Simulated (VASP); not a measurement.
# Tb (P6_3/mmc) in VASP: single point with PBE

Aim: the single point of Tb with PBE.

Program: VASP 6.6.1. These are calculated values, not measurements. Logs are shortened: lines on timing, memory, paths and dates and some standing lists are left out, and cuts for length are marked.

## (1) The cell of the first run

The structure is hexagonal, space group P6_3/mmc (No. 194). Conventional cell: a = 3.620 Å, b = 3.620 Å, c = 5.720 Å, α = 90.00°, β = 90.00°, γ = 120.00°. Within 4.7 Å of Tb (site symmetry -6m2) lie 12 Tb at 3.54 to 3.62 Å.

## (2) Single point, PBE, collinear spin, ferromagnetic start

The input, INCAR:

```
PREC = Accurate
ENCUT = 600
EDIFF = 1E-6
ISMEAR = -1
SIGMA = 0.1
LREAL = False
LASPH = True
NELM = 200
ALGO = Normal
ISIF = 2
LWAVE = False
LCHARG = False
ISPIN = 2
MAGMOM = 6.62 6.62
LORBIT = 11
LMAXMIX = 6
GGA = PE
NBANDS = 30
GGA_COMPAT = False
```

The input, KPOINTS:

```
regular mesh
0
Gamma
  4 4 3
```

The input, POSCAR:

```
Tb
1.0
    3.6200000000      0.0000000000      0.0000000000
   -1.8100000000      3.1350119620      0.0000000000
    0.0000000000      0.0000000000      5.7200000000
Tb
2
Direct
    0.3333333333      0.6666666667      0.2500000000
    0.6666666667      0.3333333333      0.7500000000
```

Potentials or basis: VASP PAW PBE potentials, release 64 (Tb).

The run is started by

```bash
> cat potpaw_PBE.64/Tb/POTCAR > POTCAR
> mpirun -np 1 vasp_std > vasp.out
```

OUTCAR:

```text
PREC = Accurate
   ENCUT = 600
   EDIFF = 1E-6
   ISMEAR = -1
   LREAL = False
   LASPH = True
   NELM = 200
   ISIF = 2
   ISPIN = 2
   LORBIT = 11
   GGA = PE

 ion  position               nearest neighbor table
   1  0.333  0.667  0.250-   2 3.54   2 3.54   2 3.54   2 3.54   2 3.54   2 3.54
   2  0.667  0.333  0.750-   1 3.54   1 3.54   1 3.54   1 3.54   1 3.54   1 3.54

  LATTYP: Found a hexagonal cell.
 ALAT       =     3.6200000000
 C/A-ratio  =     1.5801104972

  Lattice vectors:

 A1 = (   3.6200000000,   0.0000000000,   0.0000000000)
 A2 = (  -1.8100000000,   3.1350119620,   0.0000000000)
 A3 = (   0.0000000000,   0.0000000000,   5.7200000000)

Analysis of symmetry for initial positions (statically):
=====================================================================
 Subroutine PRICEL returns:
 Original cell was already a primitive cell.

 Routine SETGRP: Setting up the symmetry group for a
 hexagonal supercell.

 Subroutine GETGRP returns: Found 24 space group operations
 (whereof 12 operations were pure point group operations)
 out of a pool of 24 trial point group operations.

The static configuration has the point symmetry D_3d.
 The point group associated with its full space group is D_6h.

Analysis of symmetry for dynamics (positions and initial velocities):
=====================================================================
 Subroutine PRICEL returns:
 Original cell was already a primitive cell.

 Routine SETGRP: Setting up the symmetry group for a
 hexagonal supercell.

 Subroutine GETGRP returns: Found 24 space group operations
 (whereof 12 operations were pure point group operations)
 out of a pool of 24 trial point group operations.

The dynamic configuration has the point symmetry D_3d.
 The point group associated with its full space group is D_6h.

Analysis of structural, dynamic, and magnetic symmetry:
=====================================================================
 Subroutine PRICEL returns:
 Original cell was already a primitive cell.

 Routine SETGRP: Setting up the symmetry group for a
 hexagonal supercell.

 Subroutine GETGRP returns: Found 24 space group operations
 (whereof 12 operations were pure point group operations)
 out of a pool of 24 trial point group operations.

The overall configuration has the point symmetry D_3d.
 The point group associated with its full space group is D_6h.

 Subroutine INISYM returns: Found 24 space group operations
 (whereof 12 operations are pure point group operations),
 and found     1 'primitive' translations

----------------------------------------------------------------------------------------

                                     Primitive cell

  volume of cell :      64.9148

  direct lattice vectors                    reciprocal lattice vectors
     3.620000000  0.000000000  0.000000000     0.276243094  0.159489025  0.000000000
    -1.810000000  3.135011962  0.000000000     0.000000000  0.318978049  0.000000000
     0.000000000  0.000000000  5.720000000     0.000000000  0.000000000  0.174825175

  length of vectors
     3.620000000  3.620000000  5.720000000     0.318978049  0.318978049  0.174825175

  position of ions in fractional coordinates (direct lattice)
     0.333333333  0.666666667  0.250000000
     0.666666667  0.333333333  0.750000000

  ion indices of the primitive-cell ions
   primitive index   ion index
                 1           1
                 2           2

----------------------------------------------------------------------------------------

 KPOINTS: regular mesh

Automatic generation of k-mesh.
 Grid dimensions read from file:
 generate k-points for:    4    4    3

 Generating k-lattice:

  Cartesian coordinates                     Fractional coordinates (reciprocal lattice)
     0.069060773  0.039872256  0.000000000     0.250000000  0.000000000  0.000000000
     0.000000000  0.079744512  0.000000000     0.000000000  0.250000000  0.000000000
     0.000000000  0.000000000  0.058275058     0.000000000  0.000000000  0.333333333

  Length of vectors
     0.079744512  0.079744512  0.058275058

  Shift w.r.t. Gamma in fractional coordinates (k-lattice)
     0.000000000  0.000000000  0.000000000

 Subroutine IBZKPT returns following result:
 ===========================================

 Found      8 irreducible k-points:

 Following reciprocal coordinates:
            Coordinates               Weight
  0.000000  0.000000  0.000000      1.000000
  0.250000 -0.000000  0.000000      6.000000
  0.500000 -0.000000  0.000000      3.000000
  0.250000  0.250000  0.000000      6.000000
  0.000000  0.000000  0.333333      2.000000
  0.250000 -0.000000  0.333333     12.000000
  0.500000 -0.000000  0.333333      6.000000
  0.250000  0.250000  0.333333     12.000000
   k-points           NKPTS =      8   k-points in BZ     NKDIM =      8   number of bands    NBANDS=     30
   number of dos      NEDOS =    301   number of ions     NIONS =      2
   total plane-waves  NPLWV =  43200
   dimension x,y,z NGX =    30 NGY =   30 NGZ =   48
   dimension x,y,z NGXF=    60 NGYF=   60 NGZF=   96
   ions per type =               2
   NGX,Y,Z   is equivalent  to a cutoff of  13.78, 13.78, 13.95 a.u.
   NGXF,Y,Z  is equivalent  to a cutoff of  27.55, 27.55, 27.90 a.u.
 SYSTEM =  unknown system
   PREC   = accura    normal or accurate (medium, high low for compatibility)
   ISTART =      0    job   : 0-new  1-cont  2-samecut
   ICHARG =      2    charge: 1-file 2-atom 10-const
   ISPIN  =      2    spin polarized calculation?
   LNONCOLLINEAR =      F non collinear calculations
   LSORBIT =      F    spin-orbit coupling
   LASPH  =      T    aspherical Exc in radial PAW
   ENCUT  =  600.0 eV  44.10 Ry    6.64 a.u.   7.23  7.23 11.42*2*pi/ulx,y,z
   NELM   =    200;   NELMIN=  2; NELMDL= -5     # of ELM steps
   EDIFF  = 0.1E-05   stopping-criterion for ELM
   LREAL  =      F    real-space projection
   EDIFFG = 0.1E-04   stopping-criterion for IOM
   NSW    =      0    number of steps for IOM
   IBRION =     -1    ionic relax: 0-MD 1-quasi-New 2-CG
   NFREE  =      0    steps in history (QN), initial steepest desc. (CG)
   ISIF   =      2    stress and relaxation
   ISYM   =      2    0-nonsym 1-usesym 2-fastsym
   POTIM  = 0.5000    time-step for ionic-motion
   TEBEG  =    0.0;   TEEND  =   0.0 temperature during run
   PSTRESS=    0.0 pullay stress
   NELECT =      38.0000    total number of electrons
   NUPDOWN=      -1.0000    fix difference up-down
   EMIN   =  10.00;   EMAX   =-10.00  energy-range for DOS
   EFERMI =   0.00;   METHOD = LEGACY
   ISMEAR =    -1;   SIGMA  =   0.10  broadening in eV -4-tet -1-fermi 0-gaus
   EFERMI_NEDOS =   21; number of points for ismear=-14 and -15
   IALGO  =     38    algorithm
   IMIX   =      4    mixing-type and parameters
     AMIX     =   0.40;   BMIX     =  1.00
     AMIX_MAG =   1.60;   BMIX_MAG =  1.00
  volume/ion in A,a.u.               =      32.46       219.03
  Fermi-wavevector in a.u.,A,eV,Ry     =   1.369477  2.587936 25.517283  1.875467
  Thomas-Fermi vector in A             =   2.495349
   LORBIT       =     11    0 simple, 1 ext, 2 COOP (PROOUT), +10 PAW based schemes
   GGA     = PE    functional components
   LHFCALC =     F    Hartree Fock is set to
   AEXX    =    0.0000 exact exchange contribution
   IVDW    =     0    specifies the selected vdW correction
   LEPSILON=     F    determine dielectric tensor
   LRPA    =     F    only Hartree local field effects (RPA)
 spin polarized calculation
  energy-cutoff  :      600.00
  volume of cell :       64.91
 maximum number of plane-waves:      2183
 NGX is ok and might be reduce to    30

 number of electron      37.9999993 magnetization      12.3601627

 Free energy of the ion-electron system (eV)
  ---------------------------------------------------
  ext. energy  EPLUGINS =         0.00000000
  ---------------------------------------------------
  free energy    TOTEN  =       -19.24581783 eV

  energy without entropy =      -18.85231444  energy(sigma->0) =      -19.04906614

 E-fermi :   2.8065     XC(G=0): -10.0354

 val. band max:        2.7814260278   @ k =   0.0000   0.0000   0.3333
 cond. band min:       2.8094067394   @ k =   0.2500   0.2500   0.0000
 fundamental gap:      0.0279807115
 Fermi energy:         2.8065214402

 spin component 1

 k-point     1 :       0.0000    0.0000    0.0000
  band No.  band energies     occupation
      1     -43.3164      1.00000
      2     -43.2499      1.00000
      3     -20.2967      1.00000
      4     -19.7130      1.00000
      5     -19.7130      1.00000
      6     -19.6047      1.00000
[... 22 lines left out ...]
     29       5.1957      0.00000
     30       5.1957      0.00000
[... 199 lines left out ...]
 k-point     8 :       0.2500    0.2500    0.3333
  band No.  band energies     occupation
      1     -43.2553      1.00000
      2     -43.2443      1.00000
      3     -20.1622      1.00000
      4     -20.1318      1.00000
      5     -19.9337      1.00000
      6     -19.8630      1.00000
[... 22 lines left out ...]
     29       4.8977      0.00000
     30       6.2622      0.00000
 Fermi energy:         2.8065214402

 spin component 2

 k-point     1 :       0.0000    0.0000    0.0000
  band No.  band energies     occupation
      1     -40.6954      1.00000
      2     -40.6144      1.00000
      3     -18.4653      1.00000
      4     -17.7705      1.00000
      5     -17.7705      1.00000
      6     -17.6461      1.00000
[... 22 lines left out ...]
     29       6.0876      0.00000
     30       6.0876      0.00000
[... 200 lines left out ...]
  band No.  band energies     occupation
      1     -40.6208      1.00000
      2     -40.6073      1.00000
      3     -18.3039      1.00000
      4     -18.2704      1.00000
      5     -18.0352      1.00000
      6     -17.9523      1.00000
[... 22 lines left out ...]
     29       5.7561      0.00000
     30       7.2115      0.00000

------------------------ aborting loop because EDIFF is reached ----------------------------------------

  FORCE on cell =-STRESS in cart. coord.  units (eV):
  Direction    XX          YY          ZZ          XY          YZ          ZX
  --------------------------------------------------------------------------------------
  -------------------------------------------------------------------------------------
  Total        0.0978881      0.0978881      0.6342085      0.0000000      0.0000000      0.0000000
  in kB        2.4159993      2.4159993     15.6530460      0.0000000      0.0000000      0.0000000
  external PRESSURE =       6.8283482 kB  Pullay stress =       0.0000000 kB

 VOLUME and BASIS-vectors are now :
 -----------------------------------------------------------------------------
  energy-cutoff  :      600.00
  volume of cell :       64.91
      direct lattice vectors                 reciprocal lattice vectors
     3.620000000  0.000000000  0.000000000     0.276243094  0.159489025  0.000000000
    -1.810000000  3.135011962  0.000000000     0.000000000  0.318978049  0.000000000
     0.000000000  0.000000000  5.720000000     0.000000000  0.000000000  0.174825175

 POSITION                                       TOTAL-FORCE (eV/Angst)
 -----------------------------------------------------------------------------------
     -0.00000      2.09001      1.43000         0.000000     -0.000000      0.000000
      1.81000      1.04500      4.29000        -0.000000      0.000000      0.000000
 -----------------------------------------------------------------------------------
    total drift:                               -0.000000      0.000000     -0.000000

  FREE ENERGIE OF THE ION-ELECTRON SYSTEM (eV)
  ---------------------------------------------------
  free  energy   TOTEN  =       -19.2458178322 eV

  energy  without entropy=      -18.8523144417  energy(sigma->0) =      -19.04906614

 total charge

# of ion       s       p       d       f       tot
--------------------------------------------------
    1        2.085   5.603   0.504   8.114  16.307
    2        2.085   5.603   0.504   8.114  16.307
--------------------------------------------------
tot          4.171  11.205   1.009  16.229  32.613

 magnetization (x)

# of ion       s       p       d       f       tot
--------------------------------------------------
    1        0.001  -0.035   0.140   5.685   5.791
    2        0.001  -0.035   0.140   5.685   5.791
--------------------------------------------------
tot          0.003  -0.070   0.280  11.370  11.582
```

Run time: 3.4 min. Hardware: 1 thread of Intel Xeon 8481C, shared host; peak memory 0.25 GiB.

What came out:

- Free energy: -19.2458 eV
- Pressure: 0.7 GPa
- Net moment: 12.36 μB per cell
- Site moments: Tb +5.79 μB
- Valence electrons inside the program's atomic spheres: Tb 16.31

Levels at points of the mesh, in eV from the Fermi level:
Spin up:
```tsv
k point	band 22	band 23	band 24	band 25	band 26	band 27	band 28	band 29
(0.00, 0.00, 0.00)	-3.70	-3.59	-2.20	1.21	1.72	1.72	2.03	2.39
(0.50, 0.00, 0.00)	-3.58	-1.93	-1.45	-1.03	0.06	1.40	1.44	2.17
```
Spin down:
```tsv
k point	band 10	band 11	band 12	band 13	band 14	band 15
(0.00, 0.00, 0.00)	-1.56	-0.17	-0.15	-0.07	-0.04	0.24
(0.50, 0.00, 0.00)	-0.89	-0.53	-0.07	0.04	0.04	0.10
```

Caveat: the k points lie up to 0.50 Å⁻¹ apart; the magnetic or orbital state may not be the lowest; spin-orbit coupling is left out, which moves the levels of the heavy elements; semilocal functionals describe open f shells poorly, which spoils levels, moments and volumes. The state reached can hang on the start; a lower one may exist.
